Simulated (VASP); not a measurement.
I: single point with PBE

Crystal: I.

```
I
1.0
     0.00000    2.36560    3.90984
     2.19225    0.00000    3.90984
     2.19225    2.36560    0.00000
I
1
Cartesian
  0.0000 0.0000 0.0000
```

```yaml
Program: VASP 6.6.1
Task: single point
Functional: PBE
Potentials_or_basis: VASP PAW PBE potentials, release 64 (I)
Cutoff: 520 eV
k_mesh: 9 × 9 × 9
Occupations: gaussian, width 0.019 eV
Spin: no spin polarisation
Dipole_correction: no
Further_INCAR_settings: ALGO = Normal; EDIFF = 1e-06; NBANDS = 10
```

* Pressure: 0.4 GPa
* Band gap on the k mesh: zero (an odd number of electrons rules out a gap without spin polarisation)

Stress tensor (GPa, compression positive):
```
0.38 0.00 0.00
0.00 0.08 0.00
0.00 0.00 0.75
```

Levels at points of the mesh, in eV from the Fermi level:
| k point | band 2 | band 3 | band 4 | band 5 | band 6 | band 7 |
| --- | --- | --- | --- | --- | --- | --- |
| (0.00, 0.00, 0.00) | -1.94 | 0.78 | 1.05 | 4.54 | 7.48 | 8.21 |

It took 20 s on 1 thread of Intel(R) Xeon(R) 6975P-C (Granite Rapids) (shared host), peak memory 0.2 GiB.

Caveat: spin-orbit coupling is left out, which moves the levels of the heavy elements; an odd number of electrons without spin polarisation forces a metal; a magnetic or distorted state may lie lower.
